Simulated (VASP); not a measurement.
Crystal: CoO.

```
CELL_PARAMETERS angstrom
0.00000 2.17448 2.17448
2.17448 0.00000 2.17448
2.17448 2.17448 0.00000
ATOMIC_POSITIONS crystal
Co 0.00000 0.00000 0.00000
O 0.25000 0.25000 0.25000
```

Base run:

```yaml
Program: VASP 6.6.1
Functional: r2SCAN
Potentials_or_basis: VASP PAW PBE potentials, release 64 (Co, O)
Cutoff: 520 eV
k_mesh: 16 × 16 × 16
Occupations: gaussian, width 0.1 eV
Spin: no spin polarisation
```

Its results: pressure -3.5 GPa.

Question: The run is repeated on the same cell with these changes: functional from r2SCAN to PBEsol. What comes out?

Answer: Pressure -7.0 GPa.

Caveats: the PAW data sets were made with another functional, which shifts forces and pressure a little; an odd number of electrons without spin polarisation forces a metal; a magnetic or distorted state may lie lower; the run has no spin polarisation.

Wall time of the runs with 2 atoms in the input: PBEsol single point, 27 s; r2SCAN single point, 92 s. They ran on one MPI rank of Intel Xeon 6975P-C. Launch command: `mpirun -np 1 vasp_std > vasp.out`. This isn't a like-for-like benchmark. The hosts were shared with other jobs.
